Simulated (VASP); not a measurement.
# Sc2Ta (P6/mmm) in VASP: single point with PBE

Aim: the single point of Sc2Ta with PBE.

All numbers are computed with VASP 6.6.1; they aren't measurements. Logs are shortened: lines on timing, memory, paths and dates and some standing lists are left out, and cuts for length are marked.

### 1 The cell of the first run

The structure is hexagonal, space group P6/mmm (No. 191). The conventional cell has a = 5.029 Å, b = 5.029 Å, c = 2.871 Å, α = 90.00°, β = 90.00°, γ = 120.00°. Within 3.8 Å of Sc (site symmetry -6m2) lie 5 Sc at 2.87 to 2.90 Å and 6 Ta at 3.24 Å. Within 3.8 Å of Ta (site symmetry 6/mmm) lie 2 Ta at 2.87 Å and 12 Sc at 3.24 Å.

The cell was generated, and may not be a known phase.

### 2 Single point, PBE, collinear spin

INCAR

```
ALGO = Normal
EDIFF = 1E-6
ENCUT = 500
GGA = PE
GGA_COMPAT = False
ISIF = 2
ISMEAR = 0
ISPIN = 2
LASPH = True
LCHARG = True
LELF = True
LMAXMIX = 4
LORBIT = 11
LREAL = False
LVHAR = True
LWAVE = False
MAGMOM = 1 1 0
NBANDS = 28
NELM = 200
PREC = Accurate
SIGMA = 0.1
```

KPOINTS

```
k-points
0
Gamma
  6 6 6
```

POSCAR

```
Sc2Ta
1.0
    5.0289849723      0.0000000000      0.0000000000
   -2.5144924862      4.3552287413      0.0000000000
    0.0000000000      0.0000000000      2.8705079361
Sc Ta
2 1
Direct
    0.3333333333      0.6666666667      0.5000000000
    0.6666666667      0.3333333333      0.5000000000
    0.0000000000      0.0000000000      0.0000000000
```

Potentials or basis: VASP PAW PBE potentials, release 64 (Sc_sv, Ta_pv).

Started as:

```sh
> cat potpaw_PBE.64/Sc_sv/POTCAR potpaw_PBE.64/Ta_pv/POTCAR > POTCAR
> mpirun -np 1 vasp_std > vasp.out
```

OUTCAR:

```text
EDIFF = 1E-6
   ENCUT = 500
   GGA = PE
   ISIF = 2
   ISMEAR = 0
   ISPIN = 2
   LASPH = True
   LORBIT = 11
   LREAL = False
   NELM = 200
   PREC = Accurate

 ion  position               nearest neighbor table
   1  0.333  0.667  0.500-   2 2.90   2 2.90   2 2.90   3 3.24   3 3.24   3 3.24   3 3.24   3 3.24
                             3 3.24
   2  0.667  0.333  0.500-   1 2.90   1 2.90   1 2.90   3 3.24   3 3.24   3 3.24   3 3.24   3 3.24
                             3 3.24
   3  0.000  0.000  0.000-   1 3.24   2 3.24   1 3.24   2 3.24   2 3.24   2 3.24   1 3.24   1 3.24
                             2 3.24   2 3.24   1 3.24   1 3.24

  LATTYP: Found a hexagonal cell.
 ALAT       =     5.0289849723
 C/A-ratio  =     0.5707927051

  Lattice vectors:

 A1 = (   5.0289849723,   0.0000000000,   0.0000000000)
 A2 = (  -2.5144924862,   4.3552287413,   0.0000000000)
 A3 = (   0.0000000000,   0.0000000000,   2.8705079361)

Analysis of symmetry for initial positions (statically):
=====================================================================
 Subroutine PRICEL returns:
 Original cell was already a primitive cell.

 Routine SETGRP: Setting up the symmetry group for a
 hexagonal supercell.

 Subroutine GETGRP returns: Found 24 space group operations
 (whereof 24 operations were pure point group operations)
 out of a pool of 24 trial point group operations.

The static configuration has the point symmetry D_6h.

Analysis of symmetry for dynamics (positions and initial velocities):
=====================================================================
 Subroutine PRICEL returns:
 Original cell was already a primitive cell.

 Routine SETGRP: Setting up the symmetry group for a
 hexagonal supercell.

 Subroutine GETGRP returns: Found 24 space group operations
 (whereof 24 operations were pure point group operations)
 out of a pool of 24 trial point group operations.

The dynamic configuration has the point symmetry D_6h.

Analysis of structural, dynamic, and magnetic symmetry:
=====================================================================
 Subroutine PRICEL returns:
 Original cell was already a primitive cell.

 Routine SETGRP: Setting up the symmetry group for a
 hexagonal supercell.

 Subroutine GETGRP returns: Found 24 space group operations
 (whereof 24 operations were pure point group operations)
 out of a pool of 24 trial point group operations.

The overall configuration has the point symmetry D_6h.

 Subroutine INISYM returns: Found 24 space group operations
 (whereof 24 operations are pure point group operations),
 and found     1 'primitive' translations

----------------------------------------------------------------------------------------

                                     Primitive cell

  volume of cell :      62.8710

  direct lattice vectors                    reciprocal lattice vectors
     5.028984972  0.000000000  0.000000000     0.198847283  0.114804533  0.000000000
    -2.514492486  4.355228741  0.000000000     0.000000000  0.229609065  0.000000000
     0.000000000  0.000000000  2.870507936     0.000000000  0.000000000  0.348370401

  length of vectors
     5.028984972  5.028984972  2.870507936     0.229609065  0.229609065  0.348370401

  position of ions in fractional coordinates (direct lattice)
     0.333333333  0.666666667  0.500000000
     0.666666667  0.333333333  0.500000000
     0.000000000  0.000000000  0.000000000

  ion indices of the primitive-cell ions
   primitive index   ion index
                 1           1
                 2           2
                 3           3

----------------------------------------------------------------------------------------

 KPOINTS: k-points

Automatic generation of k-mesh.
 Grid dimensions read from file:
 generate k-points for:    6    6    6

 Generating k-lattice:

  Cartesian coordinates                     Fractional coordinates (reciprocal lattice)
     0.033141214  0.019134089  0.000000000     0.166666667  0.000000000  0.000000000
     0.000000000  0.038268178  0.000000000     0.000000000  0.166666667  0.000000000
     0.000000000  0.000000000  0.058061733     0.000000000  0.000000000  0.166666667

  Length of vectors
     0.038268178  0.038268178  0.058061733

  Shift w.r.t. Gamma in fractional coordinates (k-lattice)
     0.000000000  0.000000000  0.000000000

 Subroutine IBZKPT returns following result:
 ===========================================

 Found     28 irreducible k-points:

 Following reciprocal coordinates:
            Coordinates               Weight
  0.000000  0.000000  0.000000      1.000000
  0.166667  0.000000  0.000000      6.000000
  0.333333  0.000000  0.000000      6.000000
  0.500000  0.000000  0.000000      3.000000
  0.166667  0.166667  0.000000      6.000000
  0.333333  0.166667  0.000000     12.000000
[... 16 lines left out ...]
  0.166667  0.000000  0.500000      6.000000
  0.333333  0.000000  0.500000      6.000000
 [... further k-points ...]
   k-points           NKPTS =     28   k-points in BZ     NKDIM =     28   number of bands    NBANDS=     28
   number of dos      NEDOS =    301   number of ions     NIONS =      3
   total plane-waves  NPLWV =  38400
   dimension x,y,z NGX =    40 NGY =   40 NGZ =   24
   dimension x,y,z NGXF=    80 NGYF=   80 NGZF=   48
   ions per type =               2   1
   NGX,Y,Z   is equivalent  to a cutoff of  13.22, 13.22, 13.90 a.u.
   NGXF,Y,Z  is equivalent  to a cutoff of  26.45, 26.45, 27.80 a.u.
 SYSTEM =  unknown system
   PREC   = accura    normal or accurate (medium, high low for compatibility)
   ISTART =      0    job   : 0-new  1-cont  2-samecut
   ICHARG =      2    charge: 1-file 2-atom 10-const
   ISPIN  =      2    spin polarized calculation?
   LNONCOLLINEAR =      F non collinear calculations
   LSORBIT =      F    spin-orbit coupling
   LASPH  =      T    aspherical Exc in radial PAW
   ENCUT  =  500.0 eV  36.75 Ry    6.06 a.u.   9.17  9.17  5.23*2*pi/ulx,y,z
   NELM   =    200;   NELMIN=  2; NELMDL= -5     # of ELM steps
   EDIFF  = 0.1E-05   stopping-criterion for ELM
   LREAL  =      F    real-space projection
   EDIFFG = 0.1E-04   stopping-criterion for IOM
   NSW    =      0    number of steps for IOM
   IBRION =     -1    ionic relax: 0-MD 1-quasi-New 2-CG
   NFREE  =      0    steps in history (QN), initial steepest desc. (CG)
   ISIF   =      2    stress and relaxation
   ISYM   =      2    0-nonsym 1-usesym 2-fastsym
   POTIM  = 0.5000    time-step for ionic-motion
   TEBEG  =    0.0;   TEEND  =   0.0 temperature during run
   PSTRESS=    0.0 pullay stress
   NELECT =      33.0000    total number of electrons
   NUPDOWN=      -1.0000    fix difference up-down
   EMIN   =  10.00;   EMAX   =-10.00  energy-range for DOS
   EFERMI =   0.00;   METHOD = LEGACY
   ISMEAR =     0;   SIGMA  =   0.10  broadening in eV -4-tet -1-fermi 0-gaus
   EFERMI_NEDOS =   21; number of points for ismear=-14 and -15
   IALGO  =     38    algorithm
   IMIX   =      4    mixing-type and parameters
     AMIX     =   0.40;   BMIX     =  1.00
     AMIX_MAG =   1.60;   BMIX_MAG =  1.00
  volume/ion in A,a.u.               =      20.96       141.42
  Fermi-wavevector in a.u.,A,eV,Ry     =   1.320574  2.495523 23.727419  1.743916
  Thomas-Fermi vector in A             =   2.450390
   LORBIT       =     11    0 simple, 1 ext, 2 COOP (PROOUT), +10 PAW based schemes
   GGA     = PE    functional components
   LHFCALC =     F    Hartree Fock is set to
   AEXX    =    0.0000 exact exchange contribution
   IVDW    =     0    specifies the selected vdW correction
   LEPSILON=     F    determine dielectric tensor
   LRPA    =     F    only Hartree local field effects (RPA)
 spin polarized calculation
 Gauss-broadening in eV      SIGMA  =   0.10
  energy-cutoff  :      500.00
  volume of cell :       62.87
 maximum number of plane-waves:      1620
 NGX is ok and might be reduce to    40

 number of electron      33.0000003 magnetization       0.0004749

 Free energy of the ion-electron system (eV)
  ---------------------------------------------------
  ext. energy  EPLUGINS =         0.00000000
  ---------------------------------------------------
  free energy    TOTEN  =       -23.76312979 eV

  energy without entropy =      -23.74082570  energy(sigma->0) =      -23.75197774

 E-fermi :   4.5806     XC(G=0): -10.9918

 val. band max:        4.5632385180   @ k =   0.3333   0.3333   0.1667
 cond. band min:       4.5812396893   @ k =   0.3333   0.3333   0.0000
 fundamental gap:      0.0180011713
 Fermi energy:         4.5806023709

 spin component 1

 k-point     1 :       0.0000    0.0000    0.0000
  band No.  band energies     occupation
      1     -44.6077      1.00000
      2     -44.4894      1.00000
      3     -29.5367      1.00000
      4     -29.5367      1.00000
      5     -29.0092      1.00000
      6     -23.3746      1.00000
[... 20 lines left out ...]
     27       9.5380      0.00000
[... 691 lines left out ...]
      6     -23.6346      1.00000
[... 20 lines left out ...]
     27       9.6444      0.00000
     28      10.5133      0.00000

 [... further k-points ...]

 spin component 2

 k-point     1 :       0.0000    0.0000    0.0000
  band No.  band energies     occupation
      1     -44.6076      1.00000
      2     -44.4894      1.00000
      3     -29.5366      1.00000
      4     -29.5366      1.00000
      5     -29.0091      1.00000
      6     -23.3746      1.00000
[... 20 lines left out ...]
     27       9.5381      0.00000
[... 691 lines left out ...]
      6     -23.6346      1.00000
[... 20 lines left out ...]
     27       9.6445      0.00000
     28      10.5134      0.00000

 [... further k-points ...]

------------------------ aborting loop because EDIFF is reached ----------------------------------------

  FORCE on cell =-STRESS in cart. coord.  units (eV):
  Direction    XX          YY          ZZ          XY          YZ          ZX
  --------------------------------------------------------------------------------------
  -------------------------------------------------------------------------------------
  Total        0.0044289      0.0044289     -0.0333026     -0.0000000      0.0000000      0.0000000
  in kB        0.1128632      0.1128632     -0.8486696     -0.0000000      0.0000000      0.0000000
  external PRESSURE =      -0.2076477 kB  Pullay stress =       0.0000000 kB

 VOLUME and BASIS-vectors are now :
 -----------------------------------------------------------------------------
  energy-cutoff  :      500.00
  volume of cell :       62.87
      direct lattice vectors                 reciprocal lattice vectors
     5.028984972  0.000000000  0.000000000     0.198847283  0.114804533  0.000000000
    -2.514492486  4.355228741  0.000000000     0.000000000  0.229609065  0.000000000
     0.000000000  0.000000000  2.870507936     0.000000000  0.000000000  0.348370401

 POSITION                                       TOTAL-FORCE (eV/Angst)
 -----------------------------------------------------------------------------------
     -0.00000      2.90349      1.43525         0.000000      0.000000      0.000000
      2.51449      1.45174      1.43525        -0.000000     -0.000000     -0.000000
      0.00000      0.00000      0.00000        -0.000000      0.000000      0.000000
 -----------------------------------------------------------------------------------
    total drift:                                0.000000      0.000000      0.000000

  FREE ENERGIE OF THE ION-ELECTRON SYSTEM (eV)
  ---------------------------------------------------
  free  energy   TOTEN  =       -23.7631297876 eV

  energy  without entropy=      -23.7408256993  energy(sigma->0) =      -23.75197774

 total charge

# of ion       s       p       d       tot
------------------------------------------
    1        2.276   6.142   1.102   9.519
    2        2.276   6.142   1.102   9.519
    3        0.367   6.110   2.235   8.712
--------------------------------------------------
tot          4.918  18.393   4.439  27.750

 magnetization (x)

# of ion       s       p       d       tot
------------------------------------------
    1       -0.000   0.000   0.000   0.000
    2       -0.000   0.000   0.000   0.000
    3        0.000   0.000   0.000   0.000
--------------------------------------------------
tot         -0.000   0.000   0.000   0.000
```

Run time: 2 min. Hardware: 1 thread of Intel Xeon 8481C, shared host; peak memory 0.26 GiB.

What came out:

| Quantity | Value |
| --- | --- |
| Free energy | -23.7631 eV |
| Pressure | 0.0 GPa |
| Net moment | 0.00 μB per cell |
| Valence electrons inside the program's atomic spheres | Sc 9.52; Ta 8.71 |

Stress tensor (GPa, compression positive):
```
 0.01  0.00  0.00
 0.00  0.01  0.00
 0.00  0.00 -0.08
```

Caveat: the k points lie up to 0.36 Å⁻¹ apart; spin-orbit coupling is left out, which moves the levels of the heavy elements.
